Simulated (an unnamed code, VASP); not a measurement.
One calculation of MgSe, two programs

The input INCAR:

```
SYSTEM = MgSe
PREC = Accurate ; ENCUT = 600
EDIFF = 1E-6 ; ISMEAR = 0
SIGMA = 0.02 ; LREAL = .FALSE.
LASPH = .TRUE. ; NELM = 120
ALGO = Normal ; ISIF = 2
LWAVE = .FALSE. ; LCHARG = .FALSE.
NBANDS = 11 ; GGA_COMPAT = .FALSE.
```

KPOINTS

```
Automatic mesh
0
G
  10 10 10
  0 0 0
```

File POSCAR:

```
MgSe
1.0
    0.0000000000      2.6958605978      2.6958605978
    2.6958605978      0.0000000000      2.6958605978
    2.6958605978      2.6958605978      0.0000000000
Mg Se
1 1
Direct
    0.0000000000      0.0000000000      0.0000000000
    0.5000000000      0.5000000000      0.5000000000
```

Input for the unnamed code:

```yaml
crystal:
  lattice:
    - [0.0, 2.6958605978, 2.6958605978]
    - [2.6958605978, 0.0, 2.6958605978]
    - [2.6958605978, 2.6958605978, 0.0]
  atoms:
    - { symbol: Mg, position: [0.0, 0.0, 0.0] }
    - { symbol: Se, position: [0.5, 0.5, 0.5] }
basis:
  ecutwfc: 420
kpoints:
  mp_grid: { grid: [10, 10, 10] }
  band_path:
    path:
      - [[0.0, 0.0, 0.0], [0.5, 0.0, 0.5], [0.625, 0.25, 0.625]]
      - [[0.375, 0.375, 0.75], [0.0, 0.0, 0.0], [0.5, 0.5, 0.5], [0.5, 0.25, 0.75], [0.5, 0.0, 0.5]]
    npoints: 10
hamiltonian:
  xc: lda
  pseudopotentials: { kind: paw, paw: { folder: soft_1 } }
scf:
  occupations: { method: gaussian, width: 0.02 }
  n_extra_bands: 7
output:
  forces: true
  stress: true
  eigenvalues: true
```

Alike in both runs: task single point; functional LDA; k mesh 10 × 10 × 10; occupations gaussian, width 0.02 eV; no spin polarisation.

|  | VASP | unnamed code |
| --- | --- | --- |
| version | VASP 6.6.1 | unnamed code |
| potentials or method | VASP PAW LDA potentials, release 64 (Mg, Se), cutoff 600 eV | scalar-relativistic, plane waves, PAW |
| valence electrons in the cell | 8 | 26 |

The unnamed code gave:

- gap on the k mesh at the Fermi level (eV): 1.72
- least direct gap on the mesh (eV): 2.60
- pressure (GPa): 0.0

**Question.** What did VASP give for the same quantities?

**Answer.** gap on the k mesh at the Fermi level (eV): 1.70; least direct gap on the mesh (eV): 2.62; pressure (GPa): -0.3.

LDA's correlation is that of Perdew and Zunger in VASP and of Perdew and Wang (1992) in the unnamed code. VASP's potentials hold 8 valence electrons a cell and the unnamed code's 26, so a difference there can come from the potentials and not from the codes.

Cost of the runs:

- unnamed code: 0.93 s of wall time on 4 threads of an Intel Xeon Platinum 8375C (Ice Lake), started by `dft run input.yaml --threads 4 --pin off --max-ram 10240MiB --backend cpu --events-out ev --progress --plain --runs-dir out`.

Each run was timed once on a host shared with other jobs, which can slow it. A run may also have computed things that aren't shown. The unnamed code was a development build.
